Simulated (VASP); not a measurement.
# CdTeH2 in VASP: a series of runs

The runs below take CdTeH2 through single point, with PBE+D3(BJ).

All numbers are computed with VASP 6.6.1; they aren't measurements. Logs are shortened: lines on timing, memory, paths and dates and some standing lists are left out, and cuts for length are marked.

## Step 1: The cell of the first run

The cell holds a slab with vacuum, 4 atoms: a = 4.680 Å, b = 4.680 Å, c = 18.530 Å, α = 90.00°, β = 90.00°, γ = 120.00°.

## Step 2: Single point, PBE+D3(BJ)

INCAR

```
  PREC = Accurate
  ENCUT = 400
  EDIFF = 1E-6
  ISMEAR = 0
  SIGMA = 0.05
  LREAL = False
  LASPH = True
  NELM = 120
  ALGO = Normal
  ISIF = 2
  LWAVE = False
  LCHARG = True
  LDIPOL = True
  IDIPOL = 3
  DIPOL = 0.5 0.5 0.307
  GGA = PE
  IVDW = 12
  LELF = True
  LVHAR = True
  LVACPOTAV = True
  NBANDS = 18
  GGA_COMPAT = False
  NELMDL = -8
```

KPOINTS

```
Automatic mesh
0
Gamma
  6 6 1
```

POSCAR

```
CdTeH2
1.0
    4.6795477151      0.0000000000      0.0000000000
   -2.3397738575      4.0526071995      0.0000000000
    0.0000000000      0.0000000000     18.5299487853
Cd Te H
1 1 2
Direct
    0.3333333333      0.6666666667      0.2444663414
    0.6666666667      0.3333333333      0.2158667596
   -0.0462665121      0.0462665121      0.3847797351
    0.0462665121     -0.0462665121      0.3847797351
```

Potentials or basis: VASP PAW PBE potentials, release 64 (Cd, Te, H).

On the command line:

```bash
$ cat potpaw_PBE.64/Cd/POTCAR potpaw_PBE.64/Te/POTCAR potpaw_PBE.64/H/POTCAR > POTCAR
$ mpirun -np 1 vasp_std > vasp.out
```

OUTCAR:

```text
PREC = Accurate
   ENCUT = 400
   EDIFF = 1E-6
   ISMEAR = 0
   LREAL = False
   LASPH = True
   NELM = 120
   ISIF = 2
   GGA = PE
   IVDW = 12
   NELMDL = -8
 IVDW          = 12

 ion  position               nearest neighbor table
   1  0.333  0.667  0.244-   2 2.75   2 2.75   2 2.75
   2  0.667  0.333  0.216-   1 2.75   1 2.75   1 2.75
   3  0.954  0.046  0.385-   4 0.75
   4  0.046  0.954  0.385-   3 0.75

  LATTYP: Found a hexagonal cell.
 ALAT       =     4.6795477151
 C/A-ratio  =     3.9597734468

  Lattice vectors:

 A1 = (   4.6795477151,   0.0000000000,   0.0000000000)
 A2 = (  -2.3397738575,   4.0526071995,   0.0000000000)
 A3 = (   0.0000000000,   0.0000000000,  18.5299487853)

Analysis of symmetry for initial positions (statically):
=====================================================================
 Subroutine PRICEL returns:
 Original cell was already a primitive cell.

 Routine SETGRP: Setting up the symmetry group for a
 hexagonal supercell.

 Subroutine GETGRP returns: Found  2 space group operations
 (whereof  2 operations were pure point group operations)
 out of a pool of 24 trial point group operations.

The static configuration has the point symmetry C_1h.

Analysis of symmetry for dynamics (positions and initial velocities):
=====================================================================
 Subroutine PRICEL returns:
 Original cell was already a primitive cell.

 Routine SETGRP: Setting up the symmetry group for a
 hexagonal supercell.

 Subroutine GETGRP returns: Found  2 space group operations
 (whereof  2 operations were pure point group operations)
 out of a pool of 24 trial point group operations.

The dynamic configuration has the point symmetry C_1h.

 Subroutine INISYM returns: Found  2 space group operations
 (whereof  2 operations are pure point group operations),
 and found     1 'primitive' translations

----------------------------------------------------------------------------------------

                                     Primitive cell

  volume of cell :     351.4088

  direct lattice vectors                    reciprocal lattice vectors
     4.679547715  0.000000000  0.000000000     0.213695866  0.123377366  0.000000000
    -2.339773857  4.052607199  0.000000000     0.000000000  0.246754731  0.000000000
     0.000000000  0.000000000 18.529948785     0.000000000  0.000000000  0.053966690

  length of vectors
     4.679547715  4.679547715 18.529948785     0.246754731  0.246754731  0.053966690

  position of ions in fractional coordinates (direct lattice)
     0.333333333  0.666666667  0.244466341
     0.666666667  0.333333333  0.215866760
     0.953733488  0.046266512  0.384779735
     0.046266512  0.953733488  0.384779735

  ion indices of the primitive-cell ions
   primitive index   ion index
                 1           1
                 2           2
                 3           3
                 4           4

----------------------------------------------------------------------------------------

 KPOINTS: Automatic mesh

Automatic generation of k-mesh.
 Grid dimensions read from file:
 generate k-points for:    6    6    1

 Generating k-lattice:

  Cartesian coordinates                     Fractional coordinates (reciprocal lattice)
     0.035615978  0.020562894  0.000000000     0.166666667 -0.000000000  0.000000000
     0.000000000  0.041125789  0.000000000     0.000000000  0.166666667  0.000000000
     0.000000000  0.000000000  0.053966690     0.000000000  0.000000000  1.000000000

  Length of vectors
     0.041125789  0.041125789  0.053966690

  Shift w.r.t. Gamma in fractional coordinates (k-lattice)
     0.000000000  0.000000000  0.000000000

 Subroutine IBZKPT returns following result:
 ===========================================

 Found     13 irreducible k-points:

 Following reciprocal coordinates:
            Coordinates               Weight
  0.000000  0.000000  0.000000      1.000000
  0.166667 -0.000000  0.000000      4.000000
 -0.166667  0.166667  0.000000      2.000000
  0.333333 -0.000000  0.000000      4.000000
 -0.333333  0.333333  0.000000      2.000000
  0.500000  0.000000  0.000000      2.000000
  0.500000  0.500000  0.000000      1.000000
  0.166667  0.166667  0.000000      2.000000
 -0.166667  0.333333  0.000000      4.000000
  0.333333  0.166667  0.000000      4.000000
 -0.166667  0.500000  0.000000      4.000000
  0.500000  0.333333  0.000000      4.000000
  0.333333  0.333333  0.000000      2.000000
   k-points           NKPTS =     13   k-points in BZ     NKDIM =     13   number of bands    NBANDS=     18
   number of dos      NEDOS =    301   number of ions     NIONS =      4
   total plane-waves  NPLWV = 129024
   dimension x,y,z NGX =    32 NGY =   32 NGZ =  126
   dimension x,y,z NGXF=    64 NGYF=   64 NGZF=  252
   ions per type =               1   1   2
   NGX,Y,Z   is equivalent  to a cutoff of  11.37, 11.37, 11.30 a.u.
   NGXF,Y,Z  is equivalent  to a cutoff of  22.74, 22.74, 22.61 a.u.
 SYSTEM =  unknown system
   PREC   = accura    normal or accurate (medium, high low for compatibility)
   ISTART =      0    job   : 0-new  1-cont  2-samecut
   ICHARG =      2    charge: 1-file 2-atom 10-const
   ISPIN  =      1    spin polarized calculation?
   LNONCOLLINEAR =      F non collinear calculations
   LSORBIT =      F    spin-orbit coupling
   LASPH  =      T    aspherical Exc in radial PAW
   ENCUT  =  400.0 eV  29.40 Ry    5.42 a.u.   7.63  7.63 30.22*2*pi/ulx,y,z
   NELM   =    120;   NELMIN=  2; NELMDL= -8     # of ELM steps
   EDIFF  = 0.1E-05   stopping-criterion for ELM
   LREAL  =      F    real-space projection
   EDIFFG = 0.1E-04   stopping-criterion for IOM
   NSW    =      0    number of steps for IOM
   IBRION =     -1    ionic relax: 0-MD 1-quasi-New 2-CG
   NFREE  =      0    steps in history (QN), initial steepest desc. (CG)
   ISIF   =      2    stress and relaxation
   ISYM   =      2    0-nonsym 1-usesym 2-fastsym
   POTIM  = 0.5000    time-step for ionic-motion
   TEBEG  =    0.0;   TEEND  =   0.0 temperature during run
   PSTRESS=    0.0 pullay stress
   NELECT =      20.0000    total number of electrons
   NUPDOWN=      -1.0000    fix difference up-down
   EMIN   =  10.00;   EMAX   =-10.00  energy-range for DOS
   EFERMI =   0.00;   METHOD = LEGACY
   ISMEAR =     0;   SIGMA  =   0.05  broadening in eV -4-tet -1-fermi 0-gaus
   EFERMI_NEDOS =   21; number of points for ismear=-14 and -15
   IALGO  =     38    algorithm
   IMIX   =      4    mixing-type and parameters
     AMIX     =   0.40;   BMIX     =  1.00
     AMIX_MAG =   1.60;   BMIX_MAG =  1.00
  volume/ion in A,a.u.               =      87.85       592.86
  Fermi-wavevector in a.u.,A,eV,Ry     =   0.629720  1.189998  5.395348  0.396547
  Thomas-Fermi vector in A             =   1.692106
   LORBIT       =      0    0 simple, 1 ext, 2 COOP (PROOUT), +10 PAW based schemes
   GGA     = PE    functional components
   LHFCALC =     F    Hartree Fock is set to
   AEXX    =    0.0000 exact exchange contribution
   IVDW    =    12    specifies the selected vdW correction
   LEPSILON=     F    determine dielectric tensor
   LRPA    =     F    only Hartree local field effects (RPA)
 non-spin polarized calculation
 Gauss-broadening in eV      SIGMA  =   0.05
  energy-cutoff  :      400.00
  volume of cell :      351.41
 maximum number of plane-waves:      6399
 NGX is ok and might be reduce to    32
   NGX = 15   NGY = 15   NGZ = 61

 dipolmoment           0.000000      0.000000      0.000010 electrons x Angstroem

 number of electron      20.0000011 magnetization

 dipolmoment           0.000000      0.000000     -0.079328 electrons x Angstroem

 Free energy of the ion-electron system (eV)
  ---------------------------------------------------
  ext. energy  EPLUGINS =         0.00000000
  ---------------------------------------------------
  free energy    TOTEN  =       -11.05745807 eV

  energy without entropy =      -11.05745807  energy(sigma->0) =      -11.05745807

 E-fermi :  -3.5935     XC(G=0):  -2.6406

 val. band max:       -3.8103878548   @ k =   0.0000   0.0000   0.0000
 cond. band min:      -2.5091539961   @ k =   0.0000   0.0000   0.0000
 fundamental gap:      1.3012338586
 Fermi energy:        -3.5935179484

 k-point     1 :       0.0000    0.0000    0.0000
  band No.  band energies     occupation
      1     -14.1763      2.00000
      2     -11.8341      2.00000
      3     -11.8332      2.00000
      4     -11.5733      2.00000
      5     -11.5725      2.00000
      6     -11.4080      2.00000
[... 10 lines left out ...]
     17       2.0703      0.00000
     18       3.2085      0.00000

 k-point     2 :       0.1667   -0.0000    0.0000
  band No.  band energies     occupation
      1     -14.1044      2.00000
      2     -11.8039      2.00000
      3     -11.8010      2.00000
      4     -11.5857      2.00000
      5     -11.5730      2.00000
      6     -11.3682      2.00000
[... 10 lines left out ...]
     17       2.1593      0.00000
     18       3.4059      0.00000

 k-point     3 :      -0.1667    0.1667    0.0000
  band No.  band energies     occupation
      1     -14.1045      2.00000
      2     -11.8031      2.00000
      3     -11.8016      2.00000
      4     -11.5850      2.00000
      5     -11.5737      2.00000
      6     -11.3685      2.00000
[... 10 lines left out ...]
     17       2.2130      0.00000
     18       3.2480      0.00000

 k-point     4 :       0.3333   -0.0000    0.0000
  band No.  band energies     occupation
      1     -13.9630      2.00000
      2     -11.7435      2.00000
      3     -11.7197      2.00000
      4     -11.6044      2.00000
      5     -11.5714      2.00000
      6     -11.2439      2.00000
[... 144 lines left out ...]
      4     -11.6080      2.00000
      5     -11.5752      2.00000
      6     -11.1231      2.00000
[... 10 lines left out ...]
     17       3.3561      0.00000
     18       3.6012      0.00000

 k-point    12 :       0.5000    0.3333    0.0000
  band No.  band energies     occupation
      1     -13.8950      2.00000
      2     -11.7208      2.00000
      3     -11.6799      2.00000
      4     -11.6080      2.00000
      5     -11.5757      2.00000
      6     -11.1238      2.00000
[... 10 lines left out ...]
     17       3.3727      0.00000
     18       3.7101      0.00000

 k-point    13 :       0.3333    0.3333    0.0000
  band No.  band energies     occupation
      1     -13.8619      2.00000
      2     -11.7009      2.00000
      3     -11.6748      2.00000
      4     -11.6075      2.00000
      5     -11.5852      2.00000
      6     -11.0356      2.00000
[... 10 lines left out ...]
     17       3.5210      0.00000
     18       4.0417      0.00000

------------------------ aborting loop because EDIFF is reached ----------------------------------------

 Edisp (eV)   -0.37172

 E8    (eV) :    -0.1657

  FORCE on cell =-STRESS in cart. coord.  units (eV):
  Direction    XX          YY          ZZ          XY          YZ          ZX
  --------------------------------------------------------------------------------------
  -------------------------------------------------------------------------------------
  Total      -0.19402    -0.20069    -0.21135    -0.00578     0.02900    -0.05024
  in kB      -0.88461    -0.91502    -0.96361    -0.02634     0.13224    -0.22904
  external pressure =       -0.92 kB  Pullay stress =        0.00 kB

 VOLUME and BASIS-vectors are now :
 -----------------------------------------------------------------------------
  energy-cutoff  :      400.00
  volume of cell :      351.41
      direct lattice vectors                 reciprocal lattice vectors
     4.679547715  0.000000000  0.000000000     0.213695866  0.123377366  0.000000000
    -2.339773857  4.052607199  0.000000000     0.000000000  0.246754731  0.000000000
     0.000000000  0.000000000 18.529948785     0.000000000  0.000000000  0.053966690

 POSITION                                       TOTAL-FORCE (eV/Angst)
 -----------------------------------------------------------------------------------
     -0.00000      2.70174      4.52995         0.006716     -0.003877     -0.006066
      2.33977      1.35087      4.00000         0.010476     -0.006048     -0.008796
      4.35479      0.18750      7.12995        -0.065006      0.037531      0.005209
     -2.01501      3.86511      7.12995         0.047814     -0.027605      0.009652
 -----------------------------------------------------------------------------------
    total drift:                               -0.000003      0.000002     -0.000887

  FREE ENERGIE OF THE ION-ELECTRON SYSTEM (eV)
  ---------------------------------------------------
  free  energy   TOTEN  =       -11.4291806348 eV

  energy  without entropy=      -11.4291806348  energy(sigma->0) =      -11.42918063

 vacuum level on the upper side and lower side of the slab         1.200         1.957
```

It took 2 min on 1 thread of Intel Xeon 6975P-C (Granite Rapids), shared host; peak memory 0.38 GiB.

What came out:

| Item | Value |
| --- | --- |
| Free energy | -11.4292 eV |
| Largest force | 0.075 eV/Å |
| Band gap on the k mesh | 1.30 eV |
| Dispersion energy per atom | -0.093 eV |

Forces on the atoms (eV/Å):
```
Cd   0.007 -0.004 -0.006
Te   0.010 -0.006 -0.009
H   -0.065  0.038  0.005
H    0.048 -0.028  0.010
```

Caveat: spin-orbit coupling is left out, which moves the levels of the heavy elements.

(Part 1 of 2 ends here.)
